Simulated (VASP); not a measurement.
# CdHgS2 in VASP: a series of runs

The runs below take CdHgS2 through single point, relaxation of cell and atoms, with PBE.

Program: VASP 6.6.1. These are calculated values, not measurements. Logs are shortened: lines on timing, memory, paths and dates and some standing lists are left out, and cuts for length are marked.

## (1) The cell of the first run

The typed cell holds 8 atoms: a = 4.235 Å, b = 5.925 Å, c = 8.453 Å, α = 90.22°, β = 90.25°, γ = 90.01°.

## (2) Single point, PBE

Input file INCAR:

```
SYSTEM = CdHgS2
  PREC = Accurate
  ENCUT = 520
  EDIFF = 1E-6
  ISMEAR = 0
  SIGMA = 0.2
  LREAL = .False.
  LASPH = .True.
  NELM = 60
  ALGO = Normal
  ISIF = 2
  LWAVE = .False.
  LCHARG = .False.
  GGA = PE
  NBANDS = 46
```

Input file KPOINTS:

```
Automatic mesh
0
Gamma
  6 4 4
  0 0 0
```

Input file POSCAR:

```
CdHgS2
1.0
   -0.0091024701      4.2351554916     -0.0001864939
   -0.0110107071     -0.0008630876      5.9245354520
    8.4529629924     -0.0189435932     -0.0160760700
Cd Hg S
2 2 4
Direct
   -0.0012288794     -0.0013147802      0.4999454621
    0.0026322779      0.0007344089      0.9987222716
    0.5001978845      0.4976328714      0.2495591572
    0.4973022691      0.5010725447      0.7505039452
    0.0004276026      0.2457957243      0.2504161041
   -0.0014041351      0.2473895113      0.7498822376
    0.5029064514      0.7547536512      0.0010855727
    0.4991665290      0.7539360684      0.4998852497
```

Potentials or basis: VASP PAW PBE potentials, release 64 (Cd, Hg, S).

Started as:

```bash
cat potpaw_PBE.64/Cd/POTCAR potpaw_PBE.64/Hg/POTCAR potpaw_PBE.64/S/POTCAR > POTCAR
mpirun -np 1 vasp_std > vasp.out
```

OUTCAR:

```text
SYSTEM = CdHgS2
   PREC = Accurate
   ENCUT = 520
   EDIFF = 1E-6
   ISMEAR = 0
   LREAL = .False.
   LASPH = .True.
   NELM = 60
   ISIF = 2
   GGA = PE

 ion  position               nearest neighbor table
   1  0.999  0.999  0.500-   8 2.56   8 2.57   6 2.57   5 2.57
   2  0.003  0.001  0.999-   6 2.57   7 2.57   5 2.57   7 2.57
   3  0.500  0.498  0.250-   5 2.59   5 2.59   7 2.60   8 2.60
   4  0.497  0.501  0.751-   6 2.59   7 2.59   8 2.60   6 2.60
   5  0.000  0.246  0.250-   2 2.57   1 2.57   3 2.59   3 2.59
   6  0.999  0.247  0.750-   2 2.57   1 2.57   4 2.59   4 2.60
   7  0.503  0.755  0.001-   2 2.57   2 2.57   4 2.59   3 2.60
   8  0.499  0.754  0.500-   1 2.56   1 2.57   4 2.60   3 2.60

  LATTYP: Found a triclinic cell.
 ALAT       =     9.4379811275
 B/A-ratio  =     0.4487363579
 C/A-ratio  =     0.6277344346
 COS(alpha) =     0.0001857198
 COS(beta)  =     0.0034509055
 COS(gamma) =     0.4448043248

  Lattice vectors:

 A1 = (  -8.4438605223,  -4.2162118984,   0.0162625639)
 A2 = (   0.0091024701,  -4.2351554916,   0.0001864939)
 A3 = (  -0.0110107071,  -0.0008630876,   5.9245354520)

Analysis of symmetry for initial positions (statically):
=====================================================================
 Subroutine PRICEL returns:
 Original cell was already a primitive cell.

 Routine SETGRP: Setting up the symmetry group for a
 triclinic supercell.

 Subroutine GETGRP returns: Found  1 space group operations
 (whereof  1 operations were pure point group operations)
 out of a pool of  2 trial point group operations.

The static configuration has the point symmetry C_1 .

Analysis of symmetry for dynamics (positions and initial velocities):
=====================================================================
 Subroutine PRICEL returns:
 Original cell was already a primitive cell.

 Routine SETGRP: Setting up the symmetry group for a
 triclinic supercell.

 Subroutine GETGRP returns: Found  1 space group operations
 (whereof  1 operations were pure point group operations)
 out of a pool of  2 trial point group operations.

The dynamic configuration has the point symmetry C_1 .

 Subroutine INISYM returns: Found  1 space group operations
 (whereof  1 operations are pure point group operations),
 and found     1 'primitive' translations

----------------------------------------------------------------------------------------

                                     Primitive cell

  volume of cell :     212.0943

  direct lattice vectors                    reciprocal lattice vectors
    -0.009102470  4.235155492 -0.000186494     0.000529226  0.236119979  0.000035382
    -0.011010707 -0.000863088  5.924535452     0.000321028  0.000008123  0.168790203
     8.452962992 -0.018943593 -0.016076070     0.118302701  0.000254273  0.000219902

  length of vectors
     4.235165278  5.924545747  8.452999506     0.236120574  0.168790509  0.118303178

  position of ions in fractional coordinates (direct lattice)
     0.998771121  0.998685220  0.499945462
     0.002632278  0.000734409  0.998722272
     0.500197884  0.497632871  0.249559157
     0.497302269  0.501072545  0.750503945
     0.000427603  0.245795724  0.250416104
     0.998595865  0.247389511  0.749882238
     0.502906451  0.754753651  0.001085573
     0.499166529  0.753936068  0.499885250

  ion indices of the primitive-cell ions
   primitive index   ion index
                 1           1
                 2           2
                 3           3
                 4           4
                 5           5
                 6           6
                 7           7
                 8           8

----------------------------------------------------------------------------------------

 KPOINTS: Automatic mesh

Automatic generation of k-mesh.
 Grid dimensions read from file:
 generate k-points for:    6    4    4

 Generating k-lattice:

  Cartesian coordinates                     Fractional coordinates (reciprocal lattice)
     0.000088204  0.039353330  0.000005897     0.166666667  0.000000000  0.000000000
     0.000080257  0.000002031  0.042197551     0.000000000  0.250000000  0.000000000
     0.029575675  0.000063568  0.000054975     0.000000000 -0.000000000  0.250000000

  Length of vectors
     0.039353429  0.042197627  0.029575795

  Shift w.r.t. Gamma in fractional coordinates (k-lattice)
     0.000000000  0.000000000  0.000000000

 Subroutine IBZKPT returns following result:
 ===========================================

 Found     52 irreducible k-points:

 Following reciprocal coordinates:
            Coordinates               Weight
  0.000000  0.000000  0.000000      1.000000
  0.166667  0.000000  0.000000      2.000000
  0.333333 -0.000000 -0.000000      2.000000
  0.500000 -0.000000  0.000000      1.000000
  0.000000  0.250000 -0.000000      2.000000
  0.166667  0.250000 -0.000000      2.000000
[... 16 lines left out ...]
  0.333333  0.250000  0.250000      2.000000
  0.500000  0.250000  0.250000      2.000000
 [... further k-points ...]
   k-points           NKPTS =     52   k-points in BZ     NKDIM =     52   number of bands    NBANDS=     46
   number of dos      NEDOS =    301   number of ions     NIONS =      8
   total plane-waves  NPLWV =  98304
   dimension x,y,z NGX =    32 NGY =   48 NGZ =   64
   dimension x,y,z NGXF=    64 NGYF=   96 NGZF=  128
   ions per type =               2   2   4
   NGX,Y,Z   is equivalent  to a cutoff of  12.56, 13.47, 12.59 a.u.
   NGXF,Y,Z  is equivalent  to a cutoff of  25.12, 26.94, 25.17 a.u.
 SYSTEM =  CdHgS2
   PREC   = accura    normal or accurate (medium, high low for compatibility)
   ISTART =      0    job   : 0-new  1-cont  2-samecut
   ICHARG =      2    charge: 1-file 2-atom 10-const
   ISPIN  =      1    spin polarized calculation?
   LNONCOLLINEAR =      F non collinear calculations
   LSORBIT =      F    spin-orbit coupling
   LASPH  =      T    aspherical Exc in radial PAW
   ENCUT  =  520.0 eV  38.22 Ry    6.18 a.u.   7.87 11.02 15.72*2*pi/ulx,y,z
   NELM   =     60;   NELMIN=  2; NELMDL= -5     # of ELM steps
   EDIFF  = 0.1E-05   stopping-criterion for ELM
   LREAL  =      F    real-space projection
[... 7 lines left out ...]
   TEBEG  =    0.0;   TEEND  =   0.0 temperature during run
   PSTRESS=    0.0 pullay stress
   NELECT =      72.0000    total number of electrons
   NUPDOWN=      -1.0000    fix difference up-down
   EMIN   =  10.00;   EMAX   =-10.00  energy-range for DOS
   EFERMI =   0.00;   METHOD = LEGACY
   ISMEAR =     0;   SIGMA  =   0.20  broadening in eV -4-tet -1-fermi 0-gaus
   EFERMI_NEDOS =   21; number of points for ismear=-14 and -15
   IALGO  =     38    algorithm
   IMIX   =      4    mixing-type and parameters
     AMIX     =   0.40;   BMIX     =  1.00
     AMIX_MAG =   1.60;   BMIX_MAG =  1.00
  volume/ion in A,a.u.               =      26.51       178.91
  Fermi-wavevector in a.u.,A,eV,Ry     =   1.142026  2.158116 17.745037  1.304223
  Thomas-Fermi vector in A             =   2.278725
   LORBIT       =      0    0 simple, 1 ext, 2 COOP (PROOUT), +10 PAW based schemes
   GGA     = PE    functional components
   LHFCALC =     F    Hartree Fock is set to
   AEXX    =    0.0000 exact exchange contribution
   IVDW    =     0    specifies the selected vdW correction
   LEPSILON=     F    determine dielectric tensor
   LRPA    =     F    only Hartree local field effects (RPA)
 non-spin polarized calculation
 Gauss-broadening in eV      SIGMA  =   0.20
  energy-cutoff  :      520.00
  volume of cell :      212.09
 maximum number of plane-waves:      5746
   NGX = 15   NGY = 23   NGZ = 31

 number of electron      72.0000019 magnetization

 Free energy of the ion-electron system (eV)
  ---------------------------------------------------
  ext. energy  EPLUGINS =         0.00000000
  ---------------------------------------------------
  free energy    TOTEN  =       -21.37555873 eV

  energy without entropy =      -21.37184117  energy(sigma->0) =      -21.37369995

 E-fermi :   1.3626     XC(G=0):  -8.9338

 val. band max:        1.1763824406   @ k =   0.0000   0.0000   0.0000
 cond. band min:       1.3912759476   @ k =   0.0000   0.0000   0.0000
 fundamental gap:      0.2148935070
 Fermi energy:         1.3626212484

 k-point     1 :       0.0000    0.0000    0.0000
  band No.  band energies     occupation
      1     -11.2563      2.00000
      2     -10.8637      2.00000
      3     -10.8101      2.00000
      4     -10.6944      2.00000
      5      -6.4992      2.00000
      6      -6.4972      2.00000
[... 38 lines left out ...]
     45       7.4886      0.00000
     46       7.5271      0.00000

 k-point     2 :       0.1667    0.0000    0.0000
  band No.  band energies     occupation
      1     -11.1852      2.00000
      2     -10.8243      2.00000
      3     -10.7812      2.00000
      4     -10.6979      2.00000
      5      -6.4900      2.00000
      6      -6.4861      2.00000
[... 38 lines left out ...]
     45       7.6709      0.00000
     46       7.7588      0.00000

 k-point     3 :       0.3333   -0.0000   -0.0000
  band No.  band energies     occupation
      1     -11.0138      2.00000
      2     -10.7451      2.00000
      3     -10.7304      2.00000
      4     -10.7228      2.00000
      5      -6.4748      2.00000
      6      -6.4361      2.00000
[... 38 lines left out ...]
     45       7.8872      0.00000
     46       8.0781      0.00000

 k-point     4 :       0.5000   -0.0000    0.0000
  band No.  band energies     occupation
      1     -10.8541      2.00000
      2     -10.8201      2.00000
      3     -10.7033      2.00000
      4     -10.6939      2.00000
      5      -6.4668      2.00000
      6      -6.4041      2.00000
[... 920 lines left out ...]
     45       7.9043      0.00000
     46       8.0176      0.00000

 k-point    23 :       0.3333    0.2500    0.2500
  band No.  band energies     occupation
      1     -10.9430      2.00000
      2     -10.7941      2.00000
      3     -10.7585      2.00000
      4     -10.7141      2.00000
      5      -6.4723      2.00000
      6      -6.4023      2.00000
[... 38 lines left out ...]
     45       7.9390      0.00000
     46       8.0416      0.00000

 k-point    24 :       0.5000    0.2500    0.2500
  band No.  band energies     occupation
      1     -10.8289      2.00000
      2     -10.8020      2.00000
      3     -10.7207      2.00000
      4     -10.7180      2.00000
      5      -6.4632      2.00000
      6      -6.3689      2.00000
[... 38 lines left out ...]
     45       8.0665      0.00000
     46       8.0884      0.00000

 [... further k-points ...]

------------------------ aborting loop because EDIFF is reached ----------------------------------------

  FORCE on cell =-STRESS in cart. coord.  units (eV):
  Direction    XX          YY          ZZ          XY          YZ          ZX
  --------------------------------------------------------------------------------------
  -------------------------------------------------------------------------------------
  Total        0.0991902      0.0797878      0.2329787      0.0529919      0.0416839      0.1051564
  in kB        0.7492911      0.6027231      1.7599401      0.4003052      0.3148833      0.7943600
  external PRESSURE =       1.0373181 kB  Pullay stress =       0.0000000 kB

 VOLUME and BASIS-vectors are now :
 -----------------------------------------------------------------------------
  energy-cutoff  :      520.00
  volume of cell :      212.09
      direct lattice vectors                 reciprocal lattice vectors
    -0.009102470  4.235155492 -0.000186494     0.000529226  0.236119979  0.000035382
    -0.011010707 -0.000863088  5.924535452     0.000321028  0.000008123  0.168790203
     8.452962992 -0.018943593 -0.016076070     0.118302701  0.000254273  0.000219902

 POSITION                                       TOTAL-FORCE (eV/Angst)
 -----------------------------------------------------------------------------------
      4.20593      4.21962      5.90852         0.001548      0.009555      0.016685
      8.44213     -0.00777     -0.01170         0.016765      0.007923     -0.008472
      2.09948      2.11326      2.94414         0.005195      0.001555      0.023918
      6.33394      2.09150      2.95646        -0.008939      0.007504      0.007481
      2.11405     -0.00314      1.45220        -0.008158     -0.000267     -0.000192
      6.32691      4.21479      1.45343        -0.006793      0.000560     -0.000002
     -0.00371      2.12922      4.47145        -0.010951     -0.022521     -0.013538
      4.21267      2.10393      4.45859         0.011334     -0.004309     -0.025880
 -----------------------------------------------------------------------------------
    total drift:                                0.000050     -0.000106     -0.000204

  FREE ENERGIE OF THE ION-ELECTRON SYSTEM (eV)
  ---------------------------------------------------
  free  energy   TOTEN  =       -21.3755587302 eV

  energy  without entropy=      -21.3718411701  energy(sigma->0) =      -21.37369995
```

Wall time 15 min (1 thread of Intel Xeon 8259CL, shared host); peak memory 0.59 GiB.

What came out:

```
Free energy            : -21.3756 eV
Pressure               : 0.1 GPa
Largest force          : 0.029 eV/Å
Band gap on the k mesh : 0.21 eV
```

Forces in eV/Å, atoms in the order of the input:
```
Cd   0.002  0.010  0.017
Cd   0.017  0.008 -0.008
Hg   0.005  0.002  0.024
Hg  -0.009  0.008  0.007
S   -0.008  0.000  0.000
S   -0.007  0.001  0.000
S   -0.011 -0.023 -0.014
S    0.011 -0.004 -0.026
```

Stress tensor (GPa, compression positive):
```
0.07 0.04 0.08
0.04 0.06 0.03
0.08 0.03 0.18
```

Caveat: spin-orbit coupling is left out, which moves the levels of the heavy elements.

## (3) Relaxation of cell and atoms, PBE

Input file INCAR:

```
SYSTEM = CdHgS2
ALGO = Normal
EDIFF = 1E-7
EDIFFG = -0.01
ENCUT = 600
GGA = PE
IBRION = 2
ISIF = 3
ISMEAR = 0
LASPH = .TRUE.
LCHARG = .FALSE.
LREAL = .FALSE.
LWAVE = .FALSE.
NELM = 100
NSW = 100
PREC = Accurate
SIGMA = 0.01
```

Input file KPOINTS:

```
k-points
0
G
  8 8 6
  0 0 0
```

Input file POSCAR:

```
CdHgS2
1.0
    4.2210602454      0.0000000000      0.0000000000
    0.0000000000      4.2210602454      0.0000000000
    0.0000000000      0.0000000000      5.9399450134
Cd Hg S
1 1 2
Direct
    0.0000000000      0.0000000000      0.0000000000
    0.5000000000      0.5000000000      0.5000000000
    0.5000000000      0.0000000000      0.2455643330
    0.0000000000      0.5000000000      0.7544356670
```

Potentials or basis: VASP PAW PBE potentials, release 64 (Cd, Hg, S).

Started as:

```bash
cat potpaw_PBE.64/Cd/POTCAR potpaw_PBE.64/Hg/POTCAR potpaw_PBE.64/S/POTCAR > POTCAR
mpirun -np 1 vasp_std > vasp.out
```

It took 8.4 min on 1 thread of Oxide Virtual Turin-like, shared host; peak memory 0.35 GiB.

It converged, with:

| Quantity | Value |
| --- | --- |
| Free energy | -10.6900 eV |
| Relaxed volume | 26.58 Å³/atom |
| Relaxed cell | a = 4.227 Å, b = 4.227 Å, c = 5.951 Å, α = 90.00°, β = 90.00°, γ = 90.00° |
| Space group after relaxing (to 0.1 Å) | P-4m2 (No. 115) |
| Energy gained by relaxing | 0.1 meV/atom |
| Ionic steps | 5 |
| Pressure after relaxing | 0.0 GPa |
| Band gap on the k mesh | 0.21 eV |

Forces in eV/Å, atoms in the order of the input:
```
Cd   0.000  0.000  0.000
Hg   0.000  0.000  0.000
S    0.000  0.000  0.002
S    0.000  0.000 -0.002
```

Step by step:
```tsv
step	energy change (eV)	largest force (eV/Å)	pressure (GPa)	volume (Å³)
1	0.0000	0.0387	0.23	105.83
2	-0.0004	0.0229	-0.06	106.43
3	-0.0004	0.0247	-0.02	106.36
4	-0.0005	0.0143	-0.01	106.34
5	-0.0005	0.0022	0.00	106.31
```

Final structure:
```
CELL_PARAMETERS angstrom
4.22673 0.00000 0.00000
0.00000 4.22673 0.00000
0.00000 0.00000 5.95070
ATOMIC_POSITIONS crystal
Cd 0.00000 0.00000 0.00000
Hg 0.50000 0.50000 0.50000
S 0.50000 0.00000 0.24631
S 0.00000 0.50000 0.75369
```

Levels at points of the mesh, in eV from the valence-band top:
```
           k point  band 14  band 15  band 16  band 17  band 18  band 19  band 20  band 21  band 22
(0.00, 0.00, 0.00)    -1.91    -1.91    -0.02     0.00     0.00     0.22     3.61     3.71     6.33
(0.50, 0.00, 0.00)    -3.27    -2.03    -1.89    -0.92    -0.66     2.93     3.81     5.93     6.12
(0.50, 0.50, 0.00)    -3.75    -1.95    -1.87    -1.87    -1.79     3.09     3.60     3.60     4.31
(0.00, 0.00, 0.50)    -2.04    -1.20    -1.20    -0.84    -0.84     2.58     3.17     4.36     4.67
(0.50, 0.00, 0.50)    -4.30    -0.93    -0.83    -0.70    -0.63     1.75     2.72     6.79     6.83
(0.50, 0.50, 0.50)    -3.94    -2.24    -2.24    -2.13    -1.97     3.86     4.94     5.41     5.41
```

Caveat: spin-orbit coupling is left out, which moves the levels of the heavy elements.
